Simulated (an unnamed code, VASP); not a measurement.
This is a calculation of YN for the unnamed code.

File input.yaml:

```yaml
crystal:
  lattice:
    - [0.0, 2.647993, 2.647993]
    - [2.647993, 0.0, 2.647993]
    - [2.647993, 2.647993, 0.0]
  atoms:
    - { symbol: "Y", position: [0.0, 0.0, 0.0] }
    - { symbol: "N", position: [0.25, 0.25, 0.25] }
kpoints:
  mp_grid: { grid: [5, 5, 5] }
scf:
  occupations: { method: fermi_dirac, width: 0.03 }
hamiltonian:
  xc: pbe
  pseudopotentials: { kind: all_electron, lapw: { basis_error: 0.001 } }
output:
  forces: true
  stress: true
  eigenvalues: true
```

Potentials or basis: all-electron LAPW, scalar-relativistic.

Command:

```console
$ dft run input.yaml --threads 1 --pin off --max-ram 3072MiB --backend cpu --events-out ev --progress --plain --runs-dir out
```

Problem. Translate it to VASP 6.6.1. Potentials there: VASP PAW PBE potentials, release 64 (Y_sv, N).

Solution. As run (the cutoff follows the program's own potentials):

Contents of INCAR:

```
PREC = Accurate ; ENCUT = 600
EDIFF = 1E-6 ; ISMEAR = -1
SIGMA = 0.03 ; LREAL = False
LASPH = True ; NELM = 120
ALGO = Normal ; ISIF = 2
LWAVE = False ; LCHARG = False
GGA = PE ; NBANDS = 15
GGA_COMPAT = False
```

The input KPOINTS:

```
regular mesh
0
Gamma
  5 5 5
```

The input POSCAR:

```
YN
1.0
    0.0000000000      2.6479930000      2.6479930000
    2.6479930000      0.0000000000      2.6479930000
    2.6479930000      2.6479930000      0.0000000000
Y N
1 1
Direct
    0.0000000000      0.0000000000      0.0000000000
    0.2500000000      0.2500000000      0.2500000000
```

Potentials or basis: VASP PAW PBE potentials, release 64 (Y_sv, N).

Run with:

```console
$ cat potpaw_PBE.64/Y_sv/POTCAR potpaw_PBE.64/N/POTCAR > POTCAR
$ mpirun -np 1 vasp_std > vasp.out
```

Both were run:

|  | VASP | unnamed code | unnamed code less VASP |
| --- | --- | --- | --- |
| gap on the k mesh at the Fermi level (eV) | 2.22 | 2.24 | +0.016 |
| least direct gap on the mesh (eV) | 2.48 | 2.48 | +0.002 |
| pressure (GPa) | -1.3 | -1.0 | +0.24 |

The unnamed code ran all-electron here, and VASP with PAW potentials.

Cost of the runs:

|  | unnamed code | VASP |
| --- | --- | --- |
| wall time | 5.5 s | not given |
| run on | 1 thread | 1 core |
| processor | Arm Neoverse V1 | Intel Xeon Platinum 8375C (Ice Lake) |
| launch command | `dft run input.yaml --threads 1 --pin off --max-ram 3072MiB --backend cpu --events-out ev --progress --plain --runs-dir out` | `mpirun -np 1 vasp_std > vasp.out` |

Each run was timed once on a shared host, so it is rough. A time includes anything else that the run computed. The unnamed code was a development build. These times show the scale of the cost.
